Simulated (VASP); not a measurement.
Here is a VASP 6.6.1 calculation.

The input INCAR:

```
SYSTEM = GaSb
PREC = Accurate ; ENCUT = 400
EDIFF = 1E-6 ; ISMEAR = 0
SIGMA = 0.05 ; LREAL = .FALSE.
LASPH = .TRUE. ; NELM = 120
ALGO = Normal ; ISIF = 2
LWAVE = .FALSE. ; LCHARG = .FALSE.
LDIPOL = .TRUE. ; IDIPOL = 3
DIPOL = 0.5 0.5 0.389 ; GGA = PE
IVDW = 12 ; NBANDS = 26
GGA_COMPAT = .FALSE. ; NELMDL = -8
```

Contents of KPOINTS:

```
regular mesh
0
G
  6 6 1
  0 0 0
```

The input POSCAR:

```
GaSb
1.0
    4.3491655207      0.0000000000      0.0000000000
   -2.1745827604      3.7664878262      0.0000000000
    0.0000000000      0.0000000000     18.9102906451
Ga Sb
2 2
Direct
    0.3333333333      0.6666666667      0.2752546442
    1.0000000000      0.0000000000      0.5399330363
    0.6666666667      0.3333333333      0.2379656709
    0.6666666667      0.3333333333      0.5026440630
```

Potentials or basis: VASP PAW PBE potentials, release 64 (Ga_d, Sb).

Run with:

```bash
$ cat potpaw_PBE.64/Ga_d/POTCAR potpaw_PBE.64/Sb/POTCAR > POTCAR
$ mpirun -np 1 vasp_std > vasp.out
```

Q: What does it give for the band gap on the k mesh?

A: 0.47 eV (least direct gap 0.55 eV).

Q: What does it give for the largest force?

A: 0.116 eV/Å.

Q: Predict the dispersion energy per atom.

A: -0.178 eV.

Forces in eV/Å, atoms in the order of the input:
```
Ga   0.000  0.000  0.085
Ga   0.000  0.000  0.025
Sb   0.000  0.000  0.007
Sb   0.000  0.000 -0.116
```

Caveat: the cell differs from its parent crystal (layers slid over each other); semilocal functionals underestimate gaps, and a narrow one can read as zero; spin-orbit coupling is left out, which moves the levels of the heavy elements.

Cost: the PBE+D3(BJ) single point behind this (4 atoms in its input) took 66 s (wall time) on one MPI rank of Intel Xeon 8481C. The host was shared with other jobs.
